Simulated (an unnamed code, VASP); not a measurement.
## Zr3Sb4 in VASP and in the unnamed code

The input INCAR:

```
SYSTEM = Zr3Sb4
ALGO = Normal ; EDIFF = 1E-7
EDIFFG = -0.04 ; ENCUT = 500
GGA = PE ; GGA_COMPAT = .False.
IBRION = 2 ; ISIF = 3
ISMEAR = 0 ; LASPH = .True.
LCHARG = .False. ; LREAL = .False.
LWAVE = .False. ; NELM = 120
NELMIN = 4 ; NSW = 90
PREC = Accurate ; SIGMA = 0.1
```

KPOINTS

```
k-points
0
Gamma
  4 4 2
  0 0 0
```

File POSCAR:

```
Zr3Sb4
1.0
    4.0834686900      0.0000000000      0.0000000000
    0.0000000000      4.0834686900      0.0000000000
    0.0000000000      0.0000000000     11.5497935900
Zr Sb
3 4
Direct
    0.0000000000      0.0000000000      0.7500000000
    0.5000000000      0.5000000000      0.5000000000
    0.0000000000      0.0000000000      0.2500000000
    0.5000000000      0.0000000000      0.6250000000
    0.0000000000      0.5000000000      0.3750000000
    0.5000000000      0.0000000000      0.1250000000
    0.0000000000      0.5000000000      0.8750000000
```

Input for the unnamed code:

```yaml
crystal:
  lattice:
    - [4.08346869, 0.0, 0.0]
    - [0.0, 4.08346869, 0.0]
    - [0.0, 0.0, 11.54979359]
  atoms:
    - { symbol: Zr, position: [0.0, 0.0, 0.75] }
    - { symbol: Zr, position: [0.5, 0.5, 0.5] }
    - { symbol: Zr, position: [0.0, 0.0, 0.25] }
    - { symbol: Sb, position: [0.5, 0.0, 0.625] }
    - { symbol: Sb, position: [0.0, 0.5, 0.375] }
    - { symbol: Sb, position: [0.5, 0.0, 0.125] }
    - { symbol: Sb, position: [0.0, 0.5, 0.875] }
basis:
  ecutwfc: 420
kpoints:
  mp_grid: { grid: [4, 4, 2] }
hamiltonian:
  xc: pbe
scf:
  occupations: { method: gaussian, width: 0.1 }
  lower_state_search: "off"
output:
  forces: true
  stress: true
  eigenvalues: true
relax:
  adjacent_minimum: "off"
  f_tol: 0.04
  max_steps: 70
  cell: { stress_tol: 0.4 }
```

Change from the starting cell: ordered vacancies on the cation sites of zinc blende (P-4m2, No. 115).

Alike in both runs: task relaxation of cell and atoms; functional PBE; k mesh 4 × 4 × 2; occupations gaussian, width 0.1 eV; no spin polarisation.

|  | VASP | unnamed code |
| --- | --- | --- |
| version | VASP 6.6.1 | unnamed code |
| potentials or method | VASP PAW PBE potentials, release 64 (Zr_sv, Sb_d_GW) | scalar-relativistic, plane waves, PAW |
| plane-wave cutoff (eV) | 500 | 420 |
| valence electrons in the cell | 96 | 96 |

```tsv
	VASP	unnamed code	unnamed code less VASP
gap on the k mesh at the Fermi level, each at its own relaxed structure (eV)	none	none	-
relaxed volume (Å³/atom)	33.84	32.48	-1.351
relaxed length of the cell vector where the two differ most in proportion (Å)	14.520	10.689	-3.8310
```

A gap of «none» marks a metal or a gap that the smearing closes. One of these differences is far larger than is usual between the two programs; its cause wasn't traced.

The k mesh is coarse, so the values compare programs but aren't converged. Neither program's run includes spin-orbit coupling. Noted on VASP's run: the volume moved by over 15 %.

Time and hardware:

- unnamed code: 6.2 min of wall time on 1 thread of an Intel Xeon at 2.5 GHz (Skylake/Cascade Lake), started by `dft run input.yaml --threads 1 --pin off --max-ram 2560MiB --backend cpu --events-out ev --progress --plain --runs-dir out`.

Each time is that of a single run on a shared host, so it is rough. The unnamed code's time covers its whole relaxation, of 15 steps. The unnamed code was a development build.
